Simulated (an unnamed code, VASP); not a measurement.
BiO: VASP beside the unnamed code

Contents of INCAR:

```
SYSTEM = BiO
  PREC = Accurate
  ENCUT = 520
  EDIFF = 1E-7
  ISMEAR = 0
  SIGMA = 0.15
  LREAL = .False.
  LASPH = .True.
  NELM = 100
  ALGO = Normal
  ISIF = 2
  LWAVE = .False.
  LCHARG = .False.
  GGA = PS
  NBANDS = 18
```

KPOINTS

```
Automatic mesh
0
Gamma
  15 15 15
  0 0 0
```

POSCAR

```
BiO
1.0
    2.0098980354      1.1604151718      3.1223286876
   -2.0098980354      1.1604151718      3.1223286876
    0.0000000000     -2.3208303436      3.1223286876
Bi O
1 1
Direct
    0.0072720000      0.0072720000      0.0072720000
    0.2677280000      0.2677280000      0.2677280000
```

Input for the unnamed code:

```yaml
crystal:
  lattice:
    - [2.0098980354, 1.1604151718, 3.1223286876]
    - [-2.0098980354, 1.1604151718, 3.1223286876]
    - [0.0, -2.3208303436, 3.1223286876]
  atoms:
    - { symbol: Bi, position: [0.007272, 0.007272, 0.007272] }
    - { symbol: O, position: [0.267728, 0.267728, 0.267728] }
basis:
  ecutwfc: 420
kpoints:
  mp_grid: { grid: [15, 15, 15] }
hamiltonian:
  xc: pbesol
scf:
  occupations: { method: gaussian, width: 0.15 }
output:
  forces: true
  stress: true
  eigenvalues: true
```

Change from the starting cell: strain +0.0050 x Voigt [1, 1, 0, 0, 0, 0], atoms carried along.

Alike in both runs: task single point; functional PBEsol; k mesh 15 × 15 × 15; occupations gaussian, width 0.15 eV; no spin polarisation.

|  | VASP | unnamed code |
| --- | --- | --- |
| version | VASP 6.6.1 | unnamed code |
| potentials or method | VASP PAW PBE potentials, release 64 (Bi_d, O), cutoff 520 eV | scalar-relativistic, plane waves, PAW |
| valence electrons in the cell | 21 | 21 |

|  | VASP | unnamed code | unnamed code less VASP |
| --- | --- | --- | --- |
| gap on the k mesh at the Fermi level (eV) | none | none | - |
| pressure (GPa) | -3.7 | -3.7 | -0.01 |
| traceless stress, the component that is largest in VASP (GPa) | 0.16 | 0.17 | +0.014 |
| rms of the force components (eV/Å) | 0.016 | 0.016 | -0.0001 |

VASP's potentials were made for PBE, not for PBEsol. Atom by atom the forces differ by 0.000 eV/Å (rms over components). A gap of «none» marks a metal or a gap that the smearing closes.

Spin-orbit coupling is off throughout.

Time and hardware:

- unnamed code: 9 s of wall time on 1 thread (processor not recorded), started by `dft run input.yaml --threads 1 --pin off --max-ram 1228MiB --backend cpu --events-out ev --progress --plain --runs-dir out`.

Each time is that of a single run on a host shared with other jobs, which can slow it. A run may also have computed things that aren't shown. The unnamed code was a development build.
